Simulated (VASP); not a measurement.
# BaTiO3 (P1) in VASP: single point with revPBE

Aim: the single point of BaTiO3 with revPBE.

All numbers are computed with VASP 6.6.1; they aren't measurements. Logs are shortened: lines on timing, memory, paths and dates and some standing lists are left out, and cuts for length are marked.

**1. The cell of the first run**

The typed cell holds 10 atoms: a = 3.970 Å, b = 4.190 Å, c = 8.351 Å, α = 89.22°, β = 89.98°, γ = 89.98°.

**2. Single point, revPBE**

The input, INCAR:

```
PREC = Accurate ; ENCUT = 520
EDIFF = 1E-6 ; ISMEAR = -1
SIGMA = 0.05 ; LREAL = F
LASPH = T ; NELM = 80
ALGO = Normal ; ISIF = 2
LWAVE = F ; LCHARG = F
GGA = RE ; NBANDS = 51
KPAR = 2
```

The input, KPOINTS:

```
Automatic mesh
0
Gamma
  7 7 4
```

The input, POSCAR:

```
BaTiO3
1.0
   -3.9699899702     -0.0022814056     -0.0015284373
   -0.0000898098     -0.0291511457     -4.1894860245
    0.0016329106     -8.3512458868     -0.0562082597
Ba Ti O
2 2 6
Direct
   -0.0003591318      0.9830497797      0.4919801259
   -0.0003417220      0.9830494620     -0.0080195397
    0.4990106318      0.4657231341      0.2333423587
    0.4989324910      0.4657247811      0.7333422253
    0.5002996245      0.0295833748      0.2527195012
    0.5003180474      0.0295851442      0.7527196945
    0.5003277559      0.5059514141      0.5142139719
    0.5003376347      0.5059494490      0.0142149121
    1.0007100878      0.5156882750      0.2577442227
    0.0007645907      0.5156951860      0.7577425174
```

Potentials or basis: VASP PAW PBE potentials, release 64 (Ba_sv, Ti_sv, O).

Run with:

```
cat potpaw_PBE.64/Ba_sv/POTCAR potpaw_PBE.64/Ti_sv/POTCAR potpaw_PBE.64/O/POTCAR > POTCAR
mpirun -np 2 vasp_std > vasp.out
```

OUTCAR:

```text
PREC = Accurate
   ENCUT = 520
   EDIFF = 1E-6
   ISMEAR = -1
   LREAL = F
   LASPH = T
   NELM = 80
   ISIF = 2
   GGA = RE

 ion  position               nearest neighbor table
   1  1.000  0.983  0.492-   9 2.79   7 2.82   5 2.82   7 2.82   5 2.82  10 2.94   9 2.95   6 2.95
                             6 2.96   7 2.96   7 2.97  10 3.17   4 3.49   4 3.49   3 3.54   4 3.55
   2  1.000  0.983  0.992-  10 2.79   8 2.82   6 2.82   8 2.82   6 2.82   9 2.94  10 2.95   5 2.95
                             5 2.96   8 2.96   8 2.97   9 3.17   3 3.49   3 3.49   4 3.54   3 3.55
   3  0.499  0.466  0.233-   5 1.83   8 1.84   9 2.00   9 2.01   7 2.35   5 2.37   2 3.49   2 3.49
                             1 3.54   2 3.55   1 3.55   2 3.55   1 3.66   1 3.67
   4  0.499  0.466  0.733-   6 1.83   7 1.84  10 2.00  10 2.01   8 2.35   6 2.37   1 3.49   1 3.49
                             2 3.54   1 3.55   2 3.55   1 3.55   2 3.66   2 3.67
   5  0.500  0.030  0.253-   3 1.83   3 2.37   1 2.82   1 2.82   2 2.95   2 2.96
   6  0.500  0.030  0.753-   4 1.83   4 2.37   2 2.82   2 2.82   1 2.95   1 2.96
   7  0.500  0.506  0.514-   4 1.84   3 2.35   1 2.82   1 2.82   1 2.96   1 2.97
   8  0.500  0.506  0.014-   3 1.84   4 2.35   2 2.82   2 2.82   2 2.96   2 2.97
   9  0.001  0.516  0.258-   3 2.00   3 2.01   1 2.79   2 2.94   1 2.95   2 3.17
  10  0.001  0.516  0.758-   4 2.00   4 2.01   2 2.79   1 2.94   2 2.95   1 3.17

  LATTYP: Found a triclinic cell.
 ALAT       =     4.1895874435
 B/A-ratio  =     2.8043568933
 C/A-ratio  =     0.9475851676
 COS(alpha) =     0.0000213744
 COS(beta)  =     0.0004104233
 COS(gamma) =     0.7034463208

  Lattice vectors:

 A1 = (   0.0000898098,   0.0291511457,   4.1894860245)
 A2 = (   0.0018125302,  -8.2929435954,   8.3227637893)
 A3 = (   3.9699899702,   0.0022814056,   0.0015284373)

Analysis of symmetry for initial positions (statically):
=====================================================================
 Subroutine PRICEL returns:
 Original cell was already a primitive cell.

 Routine SETGRP: Setting up the symmetry group for a
 triclinic supercell.

 Subroutine GETGRP returns: Found  1 space group operations
 (whereof  1 operations were pure point group operations)
 out of a pool of  2 trial point group operations.

The static configuration has the point symmetry C_1 .

Analysis of symmetry for dynamics (positions and initial velocities):
=====================================================================
 Subroutine PRICEL returns:
 Original cell was already a primitive cell.

 Routine SETGRP: Setting up the symmetry group for a
 triclinic supercell.

[... 131 lines left out ...]
   NELECT =      80.0000    total number of electrons
   NUPDOWN=      -1.0000    fix difference up-down
   EMIN   =  10.00;   EMAX   =-10.00  energy-range for DOS
   EFERMI =   0.00;   METHOD = LEGACY
   ISMEAR =    -1;   SIGMA  =   0.05  broadening in eV -4-tet -1-fermi 0-gaus
   EFERMI_NEDOS =   21; number of points for ismear=-14 and -15
   IALGO  =     38    algorithm
   IMIX   =      4    mixing-type and parameters
     AMIX     =   0.40;   BMIX     =  1.00
     AMIX_MAG =   1.60;   BMIX_MAG =  1.00
  volume/ion in A,a.u.               =      13.89        93.73
  Fermi-wavevector in a.u.,A,eV,Ry     =   1.362107  2.574008 25.243359  1.855335
  Thomas-Fermi vector in A             =   2.488625
   LORBIT       =      0    0 simple, 1 ext, 2 COOP (PROOUT), +10 PAW based schemes
   GGA     = RE    functional components
   LHFCALC =     F    Hartree Fock is set to
   AEXX    =    0.0000 exact exchange contribution
   IVDW    =     0    specifies the selected vdW correction
   LEPSILON=     F    determine dielectric tensor
   LRPA    =     F    only Hartree local field effects (RPA)
 non-spin polarized calculation
  energy-cutoff  :      520.00
  volume of cell :      138.89
 maximum number of plane-waves:      3763
 NGX is ok and might be reduce to    30

 number of electron      79.9999981 magnetization

 Free energy of the ion-electron system (eV)
  ---------------------------------------------------
  ext. energy  EPLUGINS =         0.00000000
  ---------------------------------------------------
  free energy    TOTEN  =       -76.65640895 eV

  energy without entropy =      -76.65640895  energy(sigma->0) =      -76.65640895

 E-fermi :   4.4336     XC(G=0): -10.6327

 val. band max:        3.2958084263   @ k =   0.4286   0.4286   0.0000
 cond. band min:       5.8987720629   @ k =   0.0000   0.0000   0.0000
 fundamental gap:      2.6029636366
 Fermi energy:         4.4336028998

 k-point     1 :       0.0000    0.0000    0.0000
  band No.  band energies     occupation
      1     -53.1058      2.00000
      2     -53.1053      2.00000
      3     -29.3789      2.00000
      4     -29.3567      2.00000
      5     -29.3529      2.00000
      6     -29.3463      2.00000
[... 1285 lines left out ...]
     50      10.0686      0.00000
     51      10.6110      0.00000

 [... further k-points ...]

------------------------ aborting loop because EDIFF is reached ----------------------------------------

  FORCE on cell =-STRESS in cart. coord.  units (eV):
  Direction    XX          YY          ZZ          XY          YZ          ZX
  --------------------------------------------------------------------------------------
  -------------------------------------------------------------------------------------
  Total        1.1555277      1.1671735      1.1319076     -0.0032465     -0.0288078     -0.0042805
  in kB       13.3293762     13.4637140     13.0569102     -0.0374497     -0.3323074     -0.0493764
  external PRESSURE =      13.2833334 kB  Pullay stress =       0.0000000 kB

 VOLUME and BASIS-vectors are now :
 -----------------------------------------------------------------------------
  energy-cutoff  :      520.00
  volume of cell :      138.89
      direct lattice vectors                 reciprocal lattice vectors
    -3.969989970 -0.002281406 -0.001528437    -0.251889779 -0.000049290  0.000005743
    -0.000089810 -0.029151146 -4.189486024     0.000090977  0.001606620 -0.238703945
     0.001632911 -8.351245887 -0.056208260     0.000068494 -0.119748207  0.000833227

 POSITION                                       TOTAL-FORCE (eV/Angst)
 -----------------------------------------------------------------------------------
     -3.96785     -4.13958     -4.14765        -0.001086     -0.037023     -0.039405
     -3.96710     -8.31521     -4.17576        -0.001036     -0.037069     -0.039420
     -1.98073     -1.96341     -1.96502        -0.001698     -0.059054     -0.060661
     -1.97960     -6.13904     -1.99313        -0.002082     -0.058958     -0.060768
     -1.98577     -2.11253     -0.13891         0.000446      0.018317      0.062743
     -1.98503     -6.28815     -0.16702         0.000372      0.018276      0.062856
     -1.98550     -4.31022     -2.14934         0.000433      0.061182      0.019608
     -1.98636     -0.13460     -2.12123         0.000539      0.061060      0.019580
     -0.00244     -2.16752     -2.17496         0.001838      0.016699      0.017680
     -0.00184     -6.34313     -2.20309         0.002275      0.016569      0.017787
 -----------------------------------------------------------------------------------
    total drift:                               -0.000073      0.000064      0.000333

  FREE ENERGIE OF THE ION-ELECTRON SYSTEM (eV)
  ---------------------------------------------------
  free  energy   TOTEN  =       -76.6564089454 eV

  energy  without entropy=      -76.6564089454  energy(sigma->0) =      -76.65640895
```

It took 8.2 min on 2 MPI ranks of Intel Xeon Platinum 8259CL at 2.50GHz (Skylake/Cascade Lake), shared host; peak memory 0.63 GiB.

Results:

| Item | Value |
| --- | --- |
| Free energy | -76.6564 eV |
| Pressure | 1.3 GPa |
| Largest force | 0.085 eV/Å |
| Band gap on the k mesh | 2.60 eV |

Forces in eV/Å, atoms in the order of the input:
```
Ba  -0.001 -0.037 -0.039
Ba  -0.001 -0.037 -0.039
Ti  -0.002 -0.059 -0.061
Ti  -0.002 -0.059 -0.061
O    0.000  0.018  0.063
O    0.000  0.018  0.063
O    0.000  0.061  0.020
O    0.001  0.061  0.020
O    0.002  0.017  0.018
O    0.002  0.017  0.018
```

Levels at points of the mesh, in eV from the valence-band top:
```
           k point  band 37  band 38  band 39  band 40  band 41  band 42  band 43  band 44
(0.00, 0.00, 0.00)    -0.84    -0.81    -0.70    -0.59     2.60     2.88     2.99     3.03
(0.00, 0.00, 0.50)    -0.99    -0.99    -0.71    -0.71     2.80     2.80     3.26     3.26
```

Caveat: the PAW data sets were made with another functional, which shifts forces and pressure a little; spin-orbit coupling is left out, which moves the levels of the heavy elements.
